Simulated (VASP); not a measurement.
Write the native input for VASP 6.6.1 that does the following.

```yaml
Task: single point
Functional: PBE
Dispersion: D3(BJ)
Potentials_or_basis: VASP PAW PBE potentials, release 64 (Sc_sv, N, F)
Cutoff: 520 eV
k_mesh: 15 × 15 × 1
Occupations: gaussian, width 0.1 eV
Spin: no spin polarisation
Dipole_correction: yes
Further_INCAR_settings: ALGO = Normal; EDIFF = 1e-06; NBANDS = 28
```

The structure of Sc2NF2 lies in POSCAR:

```
Sc2NF2
1.0
    3.3275244452      0.0000000000      0.0000000000
   -1.6637622226      2.8817207013      0.0000000000
    0.0000000000      0.0000000000     34.0000000000
Sc N F
2 1 2
Direct
    0.3333333333      0.6666666667      0.5368300762
    0.6666666667      0.3333333333      0.4631699238
    0.0000000000      0.0000000000      0.5000000000
    0.0000000000      0.0000000000      0.5739531997
    0.0000000000      0.0000000000      0.4260468003
```

This cell differs from its parent crystal: biaxial strain +0.070, then relaxed in part.

One way to write it, as run:

INCAR

```
SYSTEM = Sc2NF2
PREC = Accurate
ENCUT = 520
EDIFF = 1E-6
ISMEAR = 0
SIGMA = 0.1
LREAL = .False.
LASPH = .True.
NELM = 100
ALGO = Normal
ISIF = 2
LWAVE = .False.
LCHARG = .False.
LDIPOL = .True.
IDIPOL = 3
DIPOL = 0.5 0.5 0.500
GGA = PE
IVDW = 12
NBANDS = 28
```

KPOINTS

```
Automatic mesh
0
Gamma
  15 15 1
  0 0 0
```

Potentials or basis: VASP PAW PBE potentials, release 64 (Sc_sv, N, F).

Run with:

```bash
$ cat potpaw_PBE.64/Sc_sv/POTCAR potpaw_PBE.64/N/POTCAR potpaw_PBE.64/F/POTCAR > POTCAR
$ mpirun -np 1 vasp_std > vasp.out
```

It gave:

```json
{
 "Largest force": "0.031 eV/Å",
 "Band gap on the k mesh": "zero (an odd number of electrons rules out a gap without spin polarisation)",
 "Dispersion energy per atom": "-0.164 eV"
}
```

Caveat: the cell differs from its parent crystal (biaxial strain +0.070, then relaxed in part); an odd number of electrons without spin polarisation forces a metal; a magnetic or distorted state may lie lower.

It took 5.4 min on 1 thread of AMD EPYC 9R45 96-Core Processor (Zen 5), with other jobs on the host, peak memory 0.56 GiB.
